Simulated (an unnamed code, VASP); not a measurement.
Sn3TeO2: VASP beside the unnamed code

```xyz
6
Lattice="5.1848 0.0000 0.0000 -2.5924 4.4901 0.0000 0.0000 0.0000 6.3820" Properties=species:S:1:pos:R:3 pbc="T T T"
Sn    0.0000    0.0000    3.1910
Sn    0.0000    2.9934    0.0000
Sn    0.0000    2.9934    3.1910
Te    0.0000    0.0000    0.0000
O     2.5924    1.4967    2.5142
O     2.5924    1.4967    3.8677
```

Change from the starting cell: species swapped into the Ce2CoSi3 type (P-6m2, No. 187).

Alike in both runs: functional PBE; k mesh 6 × 6 × 4; occupations gaussian, width 0.1 eV; no spin polarisation.

The unnamed code relaxed the structure, and its values are those at the end. VASP's run is a single point on that final structure, the one shown.

```csv
,VASP,unnamed code
version,VASP 6.6.1,unnamed code
potentials or method,"VASP PAW PBE potentials, release 64 (Sn_d, Te, O)","scalar-relativistic, plane waves, PAW"
plane-wave cutoff (eV),520,420
valence electrons in the cell,60,70
```

VASP gave:

| Property | Result |
| --- | --- |
| gap on the k mesh at the Fermi level (eV) | none |
| pressure (GPa) | 0.2 |
| rms of the force components (eV/Å) | 0.140 |

What did the unnamed code give for the same quantities?

gap on the k mesh at the Fermi level (eV): none; pressure (GPa): 0.1; rms of the force components (eV/Å): 0.003.

A gap of «none» marks a metal or a gap that the smearing closes. One of these differences is far larger than is usual between the two programs; its cause wasn't traced. VASP's potentials hold 60 valence electrons a cell and the unnamed code's 70, so a difference there can come from the potentials and not from the codes.

Spin-orbit coupling is off throughout.

Time and hardware:

|  | VASP | unnamed code |
| --- | --- | --- |
| wall time | not given | 156 s |
| run on | 1 core | 1 thread |
| processor | virtual AMD Turin | Arm Neoverse V2 |
| launch command | `mpirun -np 1 vasp_std > vasp.out` | `dft run input.yaml --threads 1 --pin off --max-ram 2560MiB --backend cpu --events-out ev --progress --plain --runs-dir out` |

Each run was timed once on a shared host, so it is rough. The unnamed code's time covers its whole relaxation, of 14 steps. The unnamed code was a development build.
